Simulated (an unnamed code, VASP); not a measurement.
## In4O: VASP beside the unnamed code

INCAR

```
PREC = Accurate
ENCUT = 520
EDIFF = 1E-7
ISMEAR = 0
SIGMA = 0.1
LREAL = F
LASPH = T
NELM = 60
ALGO = Normal
ISIF = 2
LWAVE = F
LCHARG = T
GGA = PE
LELF = T
LVHAR = T
NBANDS = 37
```

The input KPOINTS:

```
regular mesh
0
Gamma
  6 6 2
```

POSCAR

```
In4O
1.0
    3.7012942400      0.0000000000      0.0000000000
    0.0000000000      3.7012942400      0.0000000000
    0.0000000000      0.0000000000      8.6568483700
In O
4 1
Direct
    0.0000000000      0.5000000000      0.7306509600
    0.5000000000      0.0000000000      0.7306509600
    0.0000000000      0.5000000000      0.2693490400
    0.5000000000      0.0000000000      0.2693490400
    0.0000000000      0.0000000000      0.0000000000
```

Input for the unnamed code:

```yaml
crystal:
  lattice:
    - [3.70129424, 0.0, 0.0]
    - [0.0, 3.70129424, 0.0]
    - [0.0, 0.0, 8.65684837]
  atoms:
    - { symbol: In, position: [0.0, 0.5, 0.73065096] }
    - { symbol: In, position: [0.5, 0.0, 0.73065096] }
    - { symbol: In, position: [0.0, 0.5, 0.26934904] }
    - { symbol: In, position: [0.5, 0.0, 0.26934904] }
    - { symbol: O, position: [0.0, 0.0, 0.0] }
basis:
  ecutwfc: 420
kpoints:
  mp_grid: { grid: [6, 6, 2] }
hamiltonian:
  xc: pbe
scf:
  occupations: { method: gaussian, width: 0.1 }
  lower_state_search: "off"
output:
  forces: true
  stress: true
  eigenvalues: true
```

Alike in both runs: task single point; functional PBE; k mesh 6 × 6 × 2; occupations gaussian, width 0.1 eV; no spin polarisation.

```csv
,VASP,unnamed code
version,VASP 6.6.1,unnamed code
potentials or method,"VASP PAW PBE potentials, release 64 (In_d, O)","scalar-relativistic, plane waves, PAW"
plane-wave cutoff (eV),520,420
valence electrons in the cell,58,58
```

The unnamed code gave:

* gap on the k mesh at the Fermi level (eV): none
* pressure (GPa): 14.7
* traceless stress, the component that is largest in VASP (GPa): -27.75
* rms of the force components (eV/Å): 0.426

What did VASP give for the same quantities?

gap on the k mesh at the Fermi level (eV): none; pressure (GPa): 14.7; traceless stress, the component that is largest in VASP (GPa): -27.76; rms of the force components (eV/Å): 0.425.

Atom by atom the forces differ by 0.001 eV/Å (rms over components). A gap of «none» marks a metal or a gap that the smearing closes.

The k mesh is coarse, so the values compare programs but aren't converged.

Run times:

- unnamed code: 12 s of wall time on 1 thread of an Intel Xeon at 2.5 GHz (Skylake/Cascade Lake), started by `dft run input.yaml --threads 1 --pin off --max-ram 2560MiB --backend cpu --events-out ev --progress --plain --runs-dir out`.

Each run was timed once on a shared host, so it is rough. A time includes anything else that the run computed. The unnamed code was a development build.
